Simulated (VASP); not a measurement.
Input of a VASP 6.6.1 run:

INCAR

```
SYSTEM = SiO2
PREC = Accurate
ENCUT = 1340
EDIFF = 1E-6
ISMEAR = 0
SIGMA = 0.05
LREAL = .False.
LASPH = .True.
NELM = 120
ALGO = Normal
ISIF = 2
LWAVE = .False.
LCHARG = .False.
NBANDS = 25
GGA_COMPAT = .False.
```

The input KPOINTS:

```
regular mesh
0
Gamma
  6 6 8
  0 0 0
```

POSCAR

```
SiO2
1.0
    4.2050000000      0.0000000000      0.0000000000
    0.0000000000      4.2050000000      0.0000000000
    0.0000000000      0.0000000000      2.4697000000
Si O
2 4
Direct
    0.5000000000      0.5000000000      0.5000000000
    0.0000000000      0.0000000000      0.0000000000
    0.6944252994      0.6944252994      0.0000000000
    0.1944252994      0.8055747006      0.5000000000
    0.3055747006      0.3055747006      0.0000000000
    0.8055747006      0.1944252994      0.5000000000
```

Potentials or basis: VASP PAW LDA potentials, release 64 (Si, O_h).

Run with:

```bash
$ cat potpaw_LDA.64/Si/POTCAR potpaw_LDA.64/O_h/POTCAR > POTCAR
$ mpirun -np 1 vasp_std > vasp.out
```

**Question.** Predict the pressure.

**Answer.** 26.0 GPa.

**Question.** What does it give for the band gap on the k mesh?

**Answer.** 6.94 eV.

**Question.** Estimate the largest force.

**Answer.** 0.056 eV/Å.

Stress tensor (GPa, compression positive):
```
 7.15  0.00  0.00
 0.00  7.15  0.00
 0.00  0.00 63.71
```

Caveat: the stress differs along the axes, from 7 to 64 GPa. A k mesh can miss the band edges.

Timing: the LDA single point behind this (6 atoms in its input) took 2.2 min on one MPI rank of Intel Xeon Platinum 8259CL (Skylake/Cascade Lake). The host was shared with other jobs, which can slow a run.
